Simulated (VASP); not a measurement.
# Ir: single point with LDA

Crystal: Ir.

```
CELL_PARAMETERS angstrom
2.89460 0.00000 0.00000
-1.44730 2.50680 0.00000
0.00000 0.00000 4.45930
ATOMIC_POSITIONS crystal
Ir 0.66667 0.33333 0.75000
Ir 0.33333 0.66667 0.25000
```

This isn't the form of Ir at room conditions, which is fcc.

```
Program                : VASP 6.6.1
Task                   : single point
Functional             : LDA
Potentials or basis    : VASP PAW LDA potentials, release 64 (Ir)
Cutoff                 : 520 eV
k mesh                 : 18 × 18 × 10
Occupations            : gaussian, width 0.15 eV
Spin                   : no spin polarisation
Dipole correction      : no
Further INCAR settings : ALGO = Fast; EDIFF = 1e-06; NBANDS = 16
```

```yaml
Pressure: -39.0 GPa
Band_gap_on_the_k_mesh: zero (bands 9 and 10 overlap by 2.60 eV)
```

Stress tensor (GPa, compression positive):
```
-41.88   0.00   0.00
  0.00 -41.88   0.00
  0.00   0.00 -33.24
```

Levels at points of the mesh, in eV from the Fermi level:
| k point | band 7 | band 8 | band 9 | band 10 | band 11 | band 12 |
| --- | --- | --- | --- | --- | --- | --- |
| (0.00, 0.00, 0.00) | -2.56 | -2.34 | -2.34 | 0.04 | 0.18 | 0.18 |
| (0.50, 0.00, 0.00) | -2.21 | 0.23 | 0.67 | 0.91 | 2.32 | 3.47 |
| (0.00, 0.00, 0.50) | -3.41 | -3.41 | -0.41 | -0.41 | -0.41 | -0.41 |
| (0.50, 0.00, 0.50) | -0.75 | -0.75 | 0.51 | 0.51 | 1.77 | 1.77 |

Run time: 87 s on 1 thread of Intel(R) Xeon(R) Platinum 8259CL CPU @ 2.50GHz (Skylake/Cascade Lake), with other jobs on the host, peak memory 0.22 GiB.

Caveat: the stress differs along the axes, from -42 to -33 GPa; spin-orbit coupling is left out, which moves the levels of the heavy elements.
